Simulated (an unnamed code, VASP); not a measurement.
# Cs3Y2I9 in VASP and in the unnamed code

```xyz
28
Lattice="8.4339 0.0000 0.0000 -4.2170 7.3040 0.0000 0.0000 0.0000 21.3507" Properties=species:S:1:pos:R:3 pbc="T T T"
Cs    0.0000    0.0000    5.3377
Cs    0.0000    0.0000   16.0130
Cs    0.0000    4.8693    1.4580
Cs    4.2170    2.4347   12.1334
Cs    0.0000    4.8693    9.2173
Cs    4.2170    2.4347   19.8926
Y     4.2170    2.4347    3.3203
Y     0.0000    4.8693   13.9956
Y     4.2170    2.4347    7.3551
Y     0.0000    4.8693   18.0304
I     4.2170    0.0253    5.3377
I     2.0866    3.6646   16.0130
I     6.3035    3.6393    5.3377
I     0.0000    7.2787   16.0130
I     2.1304    3.6393    5.3377
I    -2.0866    3.6646   16.0130
I     4.2170    4.9366    1.7928
I    -2.1667    6.1203   12.4681
I     2.0502    1.1837    1.7928
I     0.0000    2.3674   12.4681
I     6.3837    1.1837    1.7928
I     2.1667    6.1203   12.4681
I     2.0502    1.1837    8.8826
I    -2.1667    6.1203   19.5579
I     4.2170    4.9366    8.8826
I     2.1667    6.1203   19.5579
I     6.3837    1.1837    8.8826
I     0.0000    2.3674   19.5579
```

Change from the starting cell: volume scaled by 1.01.

Alike in both runs: task electric field gradients; functional PBE; k mesh 4 × 4 × 2; occupations fermi-dirac, width 0.02 eV; no spin polarisation.

|  | VASP | unnamed code |
| --- | --- | --- |
| version | VASP 6.6.1 | unnamed code |
| potentials or method | VASP PAW PBE potentials, release 64 (Cs_sv, Y_sv, I) | plane-wave PAW, scalar-relativistic |
| plane-wave cutoff (eV) | 520 | 420 |
| valence electrons in the cell | 224 | 404 |

The unnamed code gave:

| Property | Result |
| --- | --- |
| gap on the k mesh at the Fermi level (eV) | 2.55 |
| pressure (GPa) | 0.5 |
| rms of the force components (eV/Å) | 0.026 |
| size of Vzz on the site where it differs most (V/Å²) | 150.0 |

Q: What did VASP give for the same quantities?

A: gap on the k mesh at the Fermi level (eV): 2.54; pressure (GPa): 0.5; rms of the force components (eV/Å): 0.027; size of Vzz on the site where it differs most (V/Å²): 145.1.

Atom by atom the forces differ by 0.002 eV/Å (rms over components). VASP's potentials hold 224 valence electrons a cell and the unnamed code's 404, so a difference there can come from the potentials and not from the codes.

Neither program's run includes spin-orbit coupling.

Cost of the runs:

- unnamed code: 162 s of wall time on 4 threads of an Arm Neoverse N1, started by `dft run input.yaml --threads 4 --pin off --max-ram 8192MiB --backend cpu --events-out ev --progress --plain --runs-dir out`.

Each time is that of a single run on a host shared with other jobs, which can slow it. A time includes anything else that the run computed. The unnamed code was a development build.
